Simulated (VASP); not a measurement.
Here is a VASP 6.6.1 calculation.

INCAR

```
SYSTEM = Pt
ALGO = Normal
EDIFF = 1E-7
ENCUT = 520
GGA = PE
ISIF = 2
ISMEAR = -1
LASPH = .TRUE.
LCHARG = .FALSE.
LREAL = .FALSE.
LWAVE = .FALSE.
NBANDS = 17
NELM = 100
PREC = Accurate
SIGMA = 0.05
```

The input KPOINTS:

```
k-points
0
G
  15 15 8
  0 0 0
```

The input POSCAR:

```
Pt
1.0
    2.6758931777      0.0000000000      0.0000000000
   -1.3379465889      2.3173914697      0.0000000000
    0.0000000000      0.0000000000      4.5748691432
Pt
2
Direct
    0.3333333333      0.6666666667      0.2500000000
    0.6666666667      0.3333333333      0.7500000000
```

Potentials or basis: VASP PAW PBE potentials, release 64 (Pt).

Run with:

```sh
$ cat potpaw_PBE.64/Pt/POTCAR > POTCAR
$ mpirun -np 1 vasp_std > vasp.out
```

Problem. Predict the band gap on the k mesh.

Solution. Zero (bands 10 and 11 overlap by 1.45 eV).

Problem. What does it give for the pressure?

Solution. 33.2 GPa.

Caveat: the cell stands under pressure; spin-orbit coupling is left out, which moves the levels of the heavy elements.

Timing: the PBE single point behind this (2 atoms in its input) took 53 s of wall time on one MPI rank of Intel Xeon 6975P-C (Granite Rapids). The host was shared, so the time is rough.
